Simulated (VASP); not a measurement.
# LiRe2 (P6/mmm) in VASP: notebook

LiRe2 is run at these levels: PBE; tasks: single point, relaxation of cell and atoms.

All numbers are computed with VASP 6.6.1; they aren't measurements. Logs are shortened: lines on timing, memory, paths and dates and some standing lists are left out, and cuts for length are marked.

**1. The cell of the first run**

Symmetry: P6/mmm, No. 191, hexagonal system. The conventional cell has a = 4.567 Å, b = 4.567 Å, c = 2.449 Å, α = 90.00°, β = 90.00°, γ = 120.00°. Li (site symmetry 6/mmm) has 2 Li at 2.45 Å and 12 Re at 2.91 Å within 3.2 Å. Re (site symmetry -6m2) has 5 Re at 2.45 to 2.64 Å and 6 Li at 2.91 Å within 3.2 Å.

**2. Single point, PBE**

INCAR reads:

```
  ALGO = Normal
  EDIFF = 1E-6
  ENCUT = 520
  GGA = PE
  ISIF = 2
  ISMEAR = 0
  LASPH = True
  LCHARG = True
  LELF = True
  LREAL = False
  LVHAR = True
  LWAVE = False
  NBANDS = 16
  NELM = 80
  PREC = Accurate
  SIGMA = 0.1
```

KPOINTS reads:

```
k-points
0
Gamma
  6 6 6
```

POSCAR reads:

```
LiRe2
1.0
    4.5673031426      0.0000000000      0.0000000000
   -2.2836515713      3.9554005483      0.0000000000
    0.0000000000      0.0000000000      2.4491208363
Li Re
1 2
Direct
    0.0000000000      0.0000000000      0.0000000000
    0.3333333333      0.6666666667      0.5000000000
    0.6666666667      0.3333333333      0.5000000000
```

Potentials or basis: VASP PAW PBE potentials, release 64 (Li_sv, Re).

Launch:

```console
$ cat potpaw_PBE.64/Li_sv/POTCAR potpaw_PBE.64/Re/POTCAR > POTCAR
$ mpirun -np 1 vasp_std > vasp.out
```

OUTCAR:

```text
EDIFF = 1E-6
   ENCUT = 520
   GGA = PE
   ISIF = 2
   ISMEAR = 0
   LASPH = True
   LREAL = False
   NELM = 80
   PREC = Accurate

 ion  position               nearest neighbor table
   1  0.000  0.000  0.000-   2 2.91   3 2.91   2 2.91   3 2.91   3 2.91   3 2.91   2 2.91   2 2.91
                             3 2.91   3 2.91   2 2.91   2 2.91
   2  0.333  0.667  0.500-   3 2.64   3 2.64   3 2.64   1 2.91   1 2.91   1 2.91   1 2.91   1 2.91
                             1 2.91
   3  0.667  0.333  0.500-   2 2.64   2 2.64   2 2.64   1 2.91   1 2.91   1 2.91   1 2.91   1 2.91
                             1 2.91

  LATTYP: Found a hexagonal cell.
 ALAT       =     4.5673031426
 C/A-ratio  =     0.5362290962

  Lattice vectors:

 A1 = (   4.5673031426,   0.0000000000,   0.0000000000)
 A2 = (  -2.2836515713,   3.9554005483,   0.0000000000)
 A3 = (   0.0000000000,   0.0000000000,   2.4491208363)

Analysis of symmetry for initial positions (statically):
=====================================================================
 Subroutine PRICEL returns:
 Original cell was already a primitive cell.

 Routine SETGRP: Setting up the symmetry group for a
 hexagonal supercell.

 Subroutine GETGRP returns: Found 24 space group operations
 (whereof 24 operations were pure point group operations)
 out of a pool of 24 trial point group operations.

The static configuration has the point symmetry D_6h.

Analysis of symmetry for dynamics (positions and initial velocities):
=====================================================================
 Subroutine PRICEL returns:
 Original cell was already a primitive cell.

 Routine SETGRP: Setting up the symmetry group for a
 hexagonal supercell.

 Subroutine GETGRP returns: Found 24 space group operations
 (whereof 24 operations were pure point group operations)
 out of a pool of 24 trial point group operations.

The dynamic configuration has the point symmetry D_6h.

 Subroutine INISYM returns: Found 24 space group operations
 (whereof 24 operations are pure point group operations),
 and found     1 'primitive' translations

----------------------------------------------------------------------------------------

                                     Primitive cell

  volume of cell :      44.2446

  direct lattice vectors                    reciprocal lattice vectors
     4.567303143  0.000000000  0.000000000     0.218947587  0.126409448  0.000000000
    -2.283651571  3.955400548  0.000000000     0.000000000  0.252818896  0.000000000
     0.000000000  0.000000000  2.449120836     0.000000000  0.000000000  0.408309784

  length of vectors
     4.567303143  4.567303143  2.449120836     0.252818896  0.252818896  0.408309784

  position of ions in fractional coordinates (direct lattice)
     0.000000000  0.000000000  0.000000000
     0.333333333  0.666666667  0.500000000
     0.666666667  0.333333333  0.500000000

  ion indices of the primitive-cell ions
   primitive index   ion index
                 1           1
                 2           2
                 3           3

----------------------------------------------------------------------------------------

 KPOINTS: k-points

Automatic generation of k-mesh.
 Grid dimensions read from file:
 generate k-points for:    6    6    6

 Generating k-lattice:

  Cartesian coordinates                     Fractional coordinates (reciprocal lattice)
     0.036491264  0.021068241  0.000000000     0.166666667 -0.000000000  0.000000000
     0.000000000  0.042136483  0.000000000     0.000000000  0.166666667  0.000000000
     0.000000000  0.000000000  0.068051631     0.000000000  0.000000000  0.166666667

  Length of vectors
     0.042136483  0.042136483  0.068051631

  Shift w.r.t. Gamma in fractional coordinates (k-lattice)
     0.000000000  0.000000000  0.000000000

 Subroutine IBZKPT returns following result:
 ===========================================

 Found     28 irreducible k-points:

 Following reciprocal coordinates:
            Coordinates               Weight
  0.000000  0.000000  0.000000      1.000000
  0.166667  0.000000  0.000000      6.000000
  0.333333  0.000000  0.000000      6.000000
  0.500000  0.000000  0.000000      3.000000
  0.166667  0.166667  0.000000      6.000000
  0.333333  0.166667  0.000000     12.000000
[... 16 lines left out ...]
  0.166667  0.000000  0.500000      6.000000
  0.333333  0.000000  0.500000      6.000000
 [... further k-points ...]
   k-points           NKPTS =     28   k-points in BZ     NKDIM =     28   number of bands    NBANDS=     16
   number of dos      NEDOS =    301   number of ions     NIONS =      3
   total plane-waves  NPLWV =  23328
   dimension x,y,z NGX =    36 NGY =   36 NGZ =   18
   dimension x,y,z NGXF=    72 NGYF=   72 NGZF=   36
   ions per type =               1   2
   NGX,Y,Z   is equivalent  to a cutoff of  13.10, 13.10, 12.22 a.u.
   NGXF,Y,Z  is equivalent  to a cutoff of  26.21, 26.21, 24.44 a.u.
 SYSTEM =  unknown system
   PREC   = accura    normal or accurate (medium, high low for compatibility)
   ISTART =      0    job   : 0-new  1-cont  2-samecut
   ICHARG =      2    charge: 1-file 2-atom 10-const
   ISPIN  =      1    spin polarized calculation?
   LNONCOLLINEAR =      F non collinear calculations
   LSORBIT =      F    spin-orbit coupling
   LASPH  =      T    aspherical Exc in radial PAW
   ENCUT  =  520.0 eV  38.22 Ry    6.18 a.u.   8.49  8.49  4.55*2*pi/ulx,y,z
   NELM   =     80;   NELMIN=  2; NELMDL= -5     # of ELM steps
   EDIFF  = 0.1E-05   stopping-criterion for ELM
   LREAL  =      F    real-space projection
   EDIFFG = 0.1E-04   stopping-criterion for IOM
   NSW    =      0    number of steps for IOM
   IBRION =     -1    ionic relax: 0-MD 1-quasi-New 2-CG
   NFREE  =      0    steps in history (QN), initial steepest desc. (CG)
   ISIF   =      2    stress and relaxation
   ISYM   =      2    0-nonsym 1-usesym 2-fastsym
   POTIM  = 0.5000    time-step for ionic-motion
   TEBEG  =    0.0;   TEEND  =   0.0 temperature during run
   PSTRESS=    0.0 pullay stress
   NELECT =      17.0000    total number of electrons
   NUPDOWN=      -1.0000    fix difference up-down
   EMIN   =  10.00;   EMAX   =-10.00  energy-range for DOS
   EFERMI =   0.00;   METHOD = LEGACY
   ISMEAR =     0;   SIGMA  =   0.10  broadening in eV -4-tet -1-fermi 0-gaus
   EFERMI_NEDOS =   21; number of points for ismear=-14 and -15
   IALGO  =     38    algorithm
   IMIX   =      4    mixing-type and parameters
     AMIX     =   0.40;   BMIX     =  1.00
     AMIX_MAG =   1.60;   BMIX_MAG =  1.00
  volume/ion in A,a.u.               =      14.75        99.53
  Fermi-wavevector in a.u.,A,eV,Ry     =   1.190157  2.249071 19.272298  1.416474
  Thomas-Fermi vector in A             =   2.326248
   LORBIT       =      0    0 simple, 1 ext, 2 COOP (PROOUT), +10 PAW based schemes
   GGA     = PE    functional components
   LHFCALC =     F    Hartree Fock is set to
   AEXX    =    0.0000 exact exchange contribution
   IVDW    =     0    specifies the selected vdW correction
   LEPSILON=     F    determine dielectric tensor
   LRPA    =     F    only Hartree local field effects (RPA)
 non-spin polarized calculation
 Gauss-broadening in eV      SIGMA  =   0.10
  energy-cutoff  :      520.00
  volume of cell :       44.24
 maximum number of plane-waves:      1217
 NGX is ok and might be reduce to    36

 number of electron      16.9999997 magnetization

 Free energy of the ion-electron system (eV)
  ---------------------------------------------------
  ext. energy  EPLUGINS =         0.00000000
  ---------------------------------------------------
  free energy    TOTEN  =       -25.50321219 eV

  energy without entropy =      -25.48995188  energy(sigma->0) =      -25.49658204

 E-fermi :   5.8391     XC(G=0): -11.8895

 val. band max:        5.7460839484   @ k =   0.3333   0.3333   0.3333
 cond. band min:       5.8518327118   @ k =   0.1667   0.1667   0.3333
 fundamental gap:      0.1057487634
 Fermi energy:         5.8391007956

 k-point     1 :       0.0000    0.0000    0.0000
  band No.  band energies     occupation
      1     -39.4710      2.00000
      2      -2.5972      2.00000
      3       0.5244      2.00000
      4       0.8514      2.00000
      5       2.5521      2.00000
      6       2.5521      2.00000
[... 8 lines left out ...]
     15      12.6790      0.00000
     16      14.0844      0.00000

 k-point     2 :       0.1667    0.0000    0.0000
  band No.  band energies     occupation
      1     -39.4710      2.00000
      2      -2.3526      2.00000
      3       0.6466      2.00000
      4       0.7136      2.00000
      5       2.1165      2.00000
      6       2.4392      2.00000
[... 8 lines left out ...]
     15      13.3084      0.00000
     16      14.1998      0.00000

 k-point     3 :       0.3333    0.0000    0.0000
  band No.  band energies     occupation
      1     -39.4706      2.00000
      2      -1.7210      2.00000
      3       0.3254      2.00000
      4       0.9953      2.00000
      5       1.5513      2.00000
      6       2.2695      2.00000
[... 8 lines left out ...]
     15      14.0113      0.00000
     16      15.3112      0.00000

 k-point     4 :       0.5000    0.0000    0.0000
  band No.  band energies     occupation
      1     -39.4705      2.00000
      2      -1.2258      2.00000
      3      -0.0284      2.00000
      4       1.3026      2.00000
      5       1.3411      2.00000
      6       2.1978      2.00000
[... 8 lines left out ...]
     15      14.0303      0.00000
     16      17.6513      0.00000
[... 324 lines left out ...]
 k-point    22 :       0.0000    0.0000    0.5000
  band No.  band energies     occupation
      1     -39.4075      2.00000
      2       0.7472      2.00000
      3       0.7472      2.00000
      4       1.3552      2.00000
      5       3.4801      2.00000
      6       3.4801      2.00000
[... 8 lines left out ...]
     15      15.2260      0.00000
     16      16.5801      0.00000

 k-point    23 :       0.1667    0.0000    0.5000
  band No.  band energies     occupation
      1     -39.4075      2.00000
      2       0.5821      2.00000
      3       0.7244      2.00000
      4       1.7121      2.00000
      5       3.1643      2.00000
      6       3.7510      2.00000
[... 8 lines left out ...]
     15      15.2820      0.00000
     16      15.7377      0.00000

 k-point    24 :       0.3333    0.0000    0.5000
  band No.  band energies     occupation
      1     -39.4075      2.00000
      2       0.3133      2.00000
      3       0.7065      2.00000
      4       2.6391      2.00000
      5       2.6855      2.00000
      6       3.3517      2.00000
[... 8 lines left out ...]
     15      13.8697      0.00000
     16      15.1541      0.00000

 [... further k-points ...]

------------------------ aborting loop because EDIFF is reached ----------------------------------------

  FORCE on cell =-STRESS in cart. coord.  units (eV):
  Direction    XX          YY          ZZ          XY          YZ          ZX
  --------------------------------------------------------------------------------------
  -------------------------------------------------------------------------------------
  Total       -0.0929249     -0.0929249     -0.5020427      0.0000000      0.0000000      0.0000000
  in kB       -3.3649781     -3.3649781    -18.1798670      0.0000000      0.0000000      0.0000000
  external PRESSURE =      -8.3032744 kB  Pullay stress =       0.0000000 kB

 VOLUME and BASIS-vectors are now :
 -----------------------------------------------------------------------------
  energy-cutoff  :      520.00
  volume of cell :       44.24
      direct lattice vectors                 reciprocal lattice vectors
     4.567303143  0.000000000  0.000000000     0.218947587  0.126409448  0.000000000
    -2.283651571  3.955400548  0.000000000     0.000000000  0.252818896  0.000000000
     0.000000000  0.000000000  2.449120836     0.000000000  0.000000000  0.408309784

 POSITION                                       TOTAL-FORCE (eV/Angst)
 -----------------------------------------------------------------------------------
      0.00000      0.00000      0.00000        -0.000000      0.000000     -0.000000
     -0.00000      2.63693      1.22456         0.000000      0.000000      0.000000
      2.28365      1.31847      1.22456         0.000000     -0.000000     -0.000000
 -----------------------------------------------------------------------------------
    total drift:                                0.000000      0.000000     -0.000000

  FREE ENERGIE OF THE ION-ELECTRON SYSTEM (eV)
  ---------------------------------------------------
  free  energy   TOTEN  =       -25.5032121924 eV

  energy  without entropy=      -25.4899518778  energy(sigma->0) =      -25.49658204
```

Run time: 20 s. Hardware: 1 thread of Intel Xeon Platinum 8259CL at 2.50GHz (Skylake/Cascade Lake), shared host; peak memory 0.17 GiB.

Results:

```yaml
Free_energy: -25.5032 eV
Band_gap_on_the_k_mesh: zero (an odd number of electrons rules out a gap without spin polarisation)
```

Caveat: the k points lie up to 0.43 Å⁻¹ apart, too coarse for converged energies and pressures of a metal; the cutoff is under 1.25 times the usual one of these potentials, so pressure, stress and relaxed cells hold a basis-set (Pulay) error; spin-orbit coupling is left out, which moves the levels of the heavy elements.

[end of part 1 of 2]

The gap in the log of VASP goes by the Fermi energy; the results here count the filled bands.